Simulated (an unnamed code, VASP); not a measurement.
# Co in VASP and in the unnamed code

INCAR

```
SYSTEM = Co
  ALGO = Normal
  EDIFF = 1E-8
  ENCUT = 520
  GGA = PE
  ISIF = 2
  ISMEAR = -1
  ISPIN = 2
  LASPH = .TRUE.
  LCHARG = .FALSE.
  LEFG = .TRUE.
  LMAXMIX = 4
  LORBIT = 11
  LREAL = .FALSE.
  LWAVE = .FALSE.
  MAGMOM = 2 2
  NBANDS = 20
  NELM = 150
  PREC = Accurate
  SIGMA = 0.05
```

File KPOINTS:

```
k-points
0
G
  12 12 12
  0 0 0
```

The input POSCAR:

```
Co
1.0
    0.0000000000      2.4878961276      2.4878961276
    2.4878961276      0.0000000000      2.4878961276
    2.4878961276      2.4878961276      0.0000000000
Co
2
Direct
    0.0000000000      0.0000000000      0.0000000000
    0.2500000000      0.2500000000      0.2500000000
```

Input for the unnamed code:

```yaml
crystal:
  lattice:
    - [0.0, 2.4878961276, 2.4878961276]
    - [2.4878961276, 0.0, 2.4878961276]
    - [2.4878961276, 2.4878961276, 0.0]
  atoms:
    - { symbol: Co, position: [0.0, 0.0, 0.0], spin: 2.0 }
    - { symbol: Co, position: [0.25, 0.25, 0.25], spin: 2.0 }
magnetization:
  spin_polarized: true
kpoints:
  mp_grid: { grid: [12, 12, 12] }
scf:
  occupations: { method: fermi_dirac, width: 0.05 }
hamiltonian:
  xc: pbe
  pseudopotentials: { kind: all_electron, datasets: crystal }
output:
  forces: true
  stress: true
  eigenvalues: true
  efg: { contact_densities: true }
```

Change from the starting cell: volume scaled by 0.9405, crystal datasets.

Alike in both runs: task electric field gradients; functional PBE; k mesh 12 × 12 × 12; occupations fermi-dirac, width 0.05 eV; collinear spin.

```csv
,VASP,unnamed code
version,VASP 6.6.1,unnamed code
potentials or method,"VASP PAW PBE potentials, release 64 (Co), cutoff 520 eV","all-electron PAW with datasets made for the crystal, scalar-relativistic"
```

|  | VASP | unnamed code | unnamed code less VASP |
| --- | --- | --- | --- |
| pressure (GPa) | 6.3 | 7.3 | +0.98 |
| net moment per atom (μB) | 1.69 | 1.70 | +0.009 |
| size of the moment on the site where the two differ most (μB) | 1.68 | 1.70 | +0.029 |

Site moments also hang on the region over which each program counts them. The unnamed code ran all-electron here, and VASP with PAW potentials.

How long it took:

- unnamed code: 34 s of wall time on 1 thread (processor not recorded), started by `dft run input.yaml --threads 1 --pin off --max-ram 3072MiB --backend cpu --events-out ev --progress --plain --runs-dir out`.

Each run was timed once on a shared host, so it is rough. A time includes anything else that the run computed. The unnamed code was a development build.
